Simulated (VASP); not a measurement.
# NbC (Fm-3m) in VASP: a series of runs

NbC is run at these levels: PBE; tasks: single point.

Program: VASP 6.6.1. These are calculated values, not measurements. Logs are shortened: lines on timing, memory, paths and dates and some standing lists are left out, and cuts for length are marked.

**1. The cell of the first run**

The structure is cubic, space group Fm-3m (No. 225). The conventional cell has a = 4.469 Å, b = 4.469 Å, c = 4.469 Å, α = 90.00°, β = 90.00°, γ = 90.00°. Within 3.0 Å of Nb (site symmetry m-3m) lie 6 C at 2.23 Å. Within 3.0 Å of C (site symmetry m-3m) lie 6 Nb at 2.23 Å.

**2. Single point, PBE**

Input file INCAR:

```
PREC     = Accurate       # precision mode
ENCUT    = 600            # plane-wave cutoff, eV
EDIFF    = 1E-6           # SCF threshold, eV
ISMEAR   = 0              # smearing method
SIGMA    = 0.024          # smearing width, eV
LREAL    = F              # projectors in reciprocal space
LASPH    = T              # aspherical terms in the spheres
NELM     = 120            # most SCF steps
ALGO     = Normal         # electronic algorithm
ISIF     = 2              # what is computed and relaxed
LWAVE    = F              # write WAVECAR
LCHARG   = T              # write CHGCAR
GGA      = PE             # functional
LELF     = T              # ELF
LVHAR    = T            
NBANDS   = 16             # bands
GGA_COMPAT= F
```

Input file KPOINTS:

```
regular mesh
0
Gamma
  10 10 10
```

Input file POSCAR:

```
NbC
1.0
    0.0000000000      2.2345500000      2.2345500000
    2.2345500000      0.0000000000      2.2345500000
    2.2345500000      2.2345500000      0.0000000000
Nb C
1 1
Direct
    0.0000000000      0.0000000000      0.0000000000
    0.5000000000      0.5000000000      0.5000000000
```

Potentials or basis: VASP PAW PBE potentials, release 64 (Nb_sv, C).

Command:

```sh
> cat potpaw_PBE.64/Nb_sv/POTCAR potpaw_PBE.64/C/POTCAR > POTCAR
> mpirun -np 1 vasp_std > vasp.out
```

OUTCAR:

```text
PREC = Accurate
   ENCUT = 600
   EDIFF = 1E-6
   ISMEAR = 0
   LREAL = F
   LASPH = T
   NELM = 120
   ISIF = 2
   GGA = PE

 ion  position               nearest neighbor table
   1  0.000  0.000  0.000-   2 2.23   2 2.23   2 2.23   2 2.23   2 2.23   2 2.23
   2  0.500  0.500  0.500-   1 2.23   1 2.23   1 2.23   1 2.23   1 2.23   1 2.23

  LATTYP: Found a face centered cubic cell.
 ALAT       =     4.4691000000

  Lattice vectors:

 A1 = (   0.0000000000,   2.2345500000,   2.2345500000)
 A2 = (   2.2345500000,   0.0000000000,   2.2345500000)
 A3 = (   2.2345500000,   2.2345500000,   0.0000000000)

Analysis of symmetry for initial positions (statically):
=====================================================================
 Subroutine PRICEL returns:
 Original cell was already a primitive cell.

 Routine SETGRP: Setting up the symmetry group for a
 face centered cubic supercell.

 Subroutine GETGRP returns: Found 48 space group operations
 (whereof 48 operations were pure point group operations)
 out of a pool of 48 trial point group operations.

The static configuration has the point symmetry O_h .

Analysis of symmetry for dynamics (positions and initial velocities):
=====================================================================
 Subroutine PRICEL returns:
 Original cell was already a primitive cell.

 Routine SETGRP: Setting up the symmetry group for a
 face centered cubic supercell.

 Subroutine GETGRP returns: Found 48 space group operations
 (whereof 48 operations were pure point group operations)
 out of a pool of 48 trial point group operations.

The dynamic configuration has the point symmetry O_h .

 Subroutine INISYM returns: Found 48 space group operations
 (whereof 48 operations are pure point group operations),
 and found     1 'primitive' translations

----------------------------------------------------------------------------------------

                                     Primitive cell

  volume of cell :      22.3152

  direct lattice vectors                    reciprocal lattice vectors
     0.000000000  2.234550000  2.234550000    -0.223758699  0.223758699  0.223758699
     2.234550000  0.000000000  2.234550000     0.223758699 -0.223758699  0.223758699
     2.234550000  2.234550000  0.000000000     0.223758699  0.223758699 -0.223758699

  length of vectors
     3.160130916  3.160130916  3.160130916     0.387561435  0.387561435  0.387561435

  position of ions in fractional coordinates (direct lattice)
     0.000000000  0.000000000  0.000000000
     0.500000000  0.500000000  0.500000000

  ion indices of the primitive-cell ions
   primitive index   ion index
                 1           1
                 2           2

----------------------------------------------------------------------------------------

 KPOINTS: regular mesh

Automatic generation of k-mesh.
 Grid dimensions read from file:
 generate k-points for:   10   10   10

 Generating k-lattice:

  Cartesian coordinates                     Fractional coordinates (reciprocal lattice)
    -0.022375870  0.022375870  0.022375870     0.100000000  0.000000000  0.000000000
     0.022375870 -0.022375870  0.022375870     0.000000000  0.100000000  0.000000000
     0.022375870  0.022375870 -0.022375870     0.000000000  0.000000000  0.100000000

  Length of vectors
     0.038756143  0.038756143  0.038756143

  Shift w.r.t. Gamma in fractional coordinates (k-lattice)
     0.000000000  0.000000000  0.000000000

 Subroutine IBZKPT returns following result:
 ===========================================

 Found     47 irreducible k-points:

 Following reciprocal coordinates:
            Coordinates               Weight
  0.000000  0.000000  0.000000      1.000000
  0.100000  0.000000  0.000000      8.000000
  0.200000  0.000000  0.000000      8.000000
  0.300000  0.000000  0.000000      8.000000
  0.400000  0.000000  0.000000      8.000000
  0.500000  0.000000  0.000000      4.000000
[... 16 lines left out ...]
  0.300000  0.300000  0.000000      6.000000
  0.400000  0.300000  0.000000     24.000000
 [... further k-points ...]
   k-points           NKPTS =     47   k-points in BZ     NKDIM =     47   number of bands    NBANDS=     16
   number of dos      NEDOS =    301   number of ions     NIONS =      2
   total plane-waves  NPLWV =  21952
   dimension x,y,z NGX =    28 NGY =   28 NGZ =   28
   dimension x,y,z NGXF=    56 NGYF=   56 NGZF=   56
   ions per type =               1   1
   NGX,Y,Z   is equivalent  to a cutoff of  14.73, 14.73, 14.73 a.u.
   NGXF,Y,Z  is equivalent  to a cutoff of  29.46, 29.46, 29.46 a.u.
 SYSTEM =  unknown system
   PREC   = accura    normal or accurate (medium, high low for compatibility)
   ISTART =      0    job   : 0-new  1-cont  2-samecut
   ICHARG =      2    charge: 1-file 2-atom 10-const
   ISPIN  =      1    spin polarized calculation?
   LNONCOLLINEAR =      F non collinear calculations
   LSORBIT =      F    spin-orbit coupling
   LASPH  =      T    aspherical Exc in radial PAW
   ENCUT  =  600.0 eV  44.10 Ry    6.64 a.u.   6.31  6.31  6.31*2*pi/ulx,y,z
   NELM   =    120;   NELMIN=  2; NELMDL= -5     # of ELM steps
   EDIFF  = 0.1E-05   stopping-criterion for ELM
   LREAL  =      F    real-space projection
   EDIFFG = 0.1E-04   stopping-criterion for IOM
   NSW    =      0    number of steps for IOM
   IBRION =     -1    ionic relax: 0-MD 1-quasi-New 2-CG
   NFREE  =      0    steps in history (QN), initial steepest desc. (CG)
   ISIF   =      2    stress and relaxation
   ISYM   =      2    0-nonsym 1-usesym 2-fastsym
   POTIM  = 0.5000    time-step for ionic-motion
   TEBEG  =    0.0;   TEEND  =   0.0 temperature during run
   PSTRESS=    0.0 pullay stress
   NELECT =      17.0000    total number of electrons
   NUPDOWN=      -1.0000    fix difference up-down
   EMIN   =  10.00;   EMAX   =-10.00  energy-range for DOS
   EFERMI =   0.00;   METHOD = LEGACY
   ISMEAR =     0;   SIGMA  =   0.02  broadening in eV -4-tet -1-fermi 0-gaus
   EFERMI_NEDOS =   21; number of points for ismear=-14 and -15
   IALGO  =     38    algorithm
   IMIX   =      4    mixing-type and parameters
     AMIX     =   0.40;   BMIX     =  1.00
     AMIX_MAG =   1.60;   BMIX_MAG =  1.00
  volume/ion in A,a.u.               =      11.16        75.30
  Fermi-wavevector in a.u.,A,eV,Ry     =   1.495172  2.825465 30.416346  2.235538
  Thomas-Fermi vector in A             =   2.607351
   LORBIT       =      0    0 simple, 1 ext, 2 COOP (PROOUT), +10 PAW based schemes
   GGA     = PE    functional components
   LHFCALC =     F    Hartree Fock is set to
   AEXX    =    0.0000 exact exchange contribution
   IVDW    =     0    specifies the selected vdW correction
   LEPSILON=     F    determine dielectric tensor
   LRPA    =     F    only Hartree local field effects (RPA)
 non-spin polarized calculation
 Gauss-broadening in eV      SIGMA  =   0.02
  energy-cutoff  :      600.00
  volume of cell :       22.32
 maximum number of plane-waves:       757
 NGX is ok and might be reduce to    28
   NGX = 13   NGY = 13   NGZ = 13

 number of electron      17.0000001 magnetization

 Free energy of the ion-electron system (eV)
  ---------------------------------------------------
  ext. energy  EPLUGINS =         0.00000000
  ---------------------------------------------------
  free energy    TOTEN  =       -20.55494199 eV

  energy without entropy =      -20.55460648  energy(sigma->0) =      -20.55477423

 E-fermi :  12.4271     XC(G=0): -13.0888

 val. band max:       12.4075619404   @ k =  -0.4000   0.4000   0.1000
 cond. band min:      12.6835662729   @ k =  -0.2000   0.2000   0.0000
 fundamental gap:      0.2760043325
 Fermi energy:        12.4270863320

 k-point     1 :       0.0000    0.0000    0.0000
  band No.  band energies     occupation
      1     -43.1833      2.00000
      2     -18.8888      2.00000
      3     -18.8888      2.00000
      4     -18.8888      2.00000
      5      -0.8689      2.00000
      6      11.2725      2.00000
[... 8 lines left out ...]
     15      22.5783      0.00000
     16      34.7927      0.00000

 k-point     2 :       0.1000    0.0000    0.0000
  band No.  band energies     occupation
      1     -43.1732      2.00000
      2     -18.9742      2.00000
      3     -18.8968      2.00000
      4     -18.8968      2.00000
      5      -0.6173      2.00000
      6      10.2989      2.00000
[... 8 lines left out ...]
     15      23.1750      0.00000
     16      33.0679      0.00000

 k-point     3 :       0.2000    0.0000    0.0000
  band No.  band energies     occupation
      1     -43.1466      2.00000
      2     -19.1922      2.00000
      3     -18.9175      2.00000
      4     -18.9175      2.00000
      5       0.0809      2.00000
      6       8.7196      2.00000
[... 8 lines left out ...]
     15      24.5186      0.00000
     16      31.0094      0.00000

 k-point     4 :       0.3000    0.0000    0.0000
  band No.  band energies     occupation
      1     -43.1136      2.00000
      2     -19.4518      2.00000
      3     -18.9429      2.00000
      4     -18.9429      2.00000
      5       1.0789      2.00000
      6       7.1339      2.00000
[... 8 lines left out ...]
     15      25.7814      0.00000
     16      28.3590      0.00000
[... 324 lines left out ...]
 k-point    22 :      -0.2000    0.2000    0.0000
  band No.  band energies     occupation
      1     -43.1021      2.00000
      2     -19.4041      2.00000
      3     -19.1096      2.00000
      4     -18.9334      2.00000
      5       1.2146      2.00000
      6       6.9328      2.00000
[... 8 lines left out ...]
     15      25.4066      0.00000
     16      27.1664      0.00000

 k-point    23 :       0.3000    0.3000    0.0000
  band No.  band energies     occupation
      1     -43.0905      2.00000
      2     -19.3920      2.00000
      3     -19.0774      2.00000
      4     -19.0774      2.00000
      5       0.7203      2.00000
      6       7.1670      2.00000
[... 8 lines left out ...]
     15      26.9066      0.00000
     16      27.7984      0.00000

 k-point    24 :       0.4000    0.3000    0.0000
  band No.  band energies     occupation
      1     -43.0692      2.00000
      2     -19.4971      2.00000
      3     -19.1331      2.00000
      4     -19.1072      2.00000
      5       0.8614      2.00000
      6       7.3785      2.00000
[... 8 lines left out ...]
     15      25.2619      0.00000
     16      27.9814      0.00000

 [... further k-points ...]

------------------------ aborting loop because EDIFF is reached ----------------------------------------

  FORCE on cell =-STRESS in cart. coord.  units (eV):
  Direction    XX          YY          ZZ          XY          YZ          ZX
  --------------------------------------------------------------------------------------
  -------------------------------------------------------------------------------------
  Total        0.3497698      0.3497698      0.3497698     -0.0000000     -0.0000000      0.0000000
  in kB       25.1126569     25.1126569     25.1126569     -0.0000000     -0.0000000      0.0000000
  external PRESSURE =      25.1126569 kB  Pullay stress =       0.0000000 kB

 VOLUME and BASIS-vectors are now :
 -----------------------------------------------------------------------------
  energy-cutoff  :      600.00
  volume of cell :       22.32
      direct lattice vectors                 reciprocal lattice vectors
     0.000000000  2.234550000  2.234550000    -0.223758699  0.223758699  0.223758699
     2.234550000  0.000000000  2.234550000     0.223758699 -0.223758699  0.223758699
     2.234550000  2.234550000  0.000000000     0.223758699  0.223758699 -0.223758699

 POSITION                                       TOTAL-FORCE (eV/Angst)
 -----------------------------------------------------------------------------------
      0.00000      0.00000      0.00000         0.000000      0.000000      0.000000
      2.23455      2.23455      2.23455        -0.000000     -0.000000     -0.000000
 -----------------------------------------------------------------------------------
    total drift:                               -0.000000      0.000000      0.000000

  FREE ENERGIE OF THE ION-ELECTRON SYSTEM (eV)
  ---------------------------------------------------
  free  energy   TOTEN  =       -20.5549419858 eV

  energy  without entropy=      -20.5546064824  energy(sigma->0) =      -20.55477423
```

Wall time 21 s (1 thread of Intel Xeon Platinum 8259CL at 2.50GHz (Skylake/Cascade Lake), shared host); peak memory 0.16 GiB.

What came out:

```yaml
Free_energy: -20.5549 eV
Pressure: 2.5 GPa
Band_gap_on_the_k_mesh: zero (an odd number of electrons rules out a gap without spin polarisation)
```

Caveat: an odd number of electrons without spin polarisation forces a metal; a magnetic or distorted state may lie lower.

[end of part 1 of 2]

The gap in the log of VASP goes by the Fermi energy; the results here count the filled bands.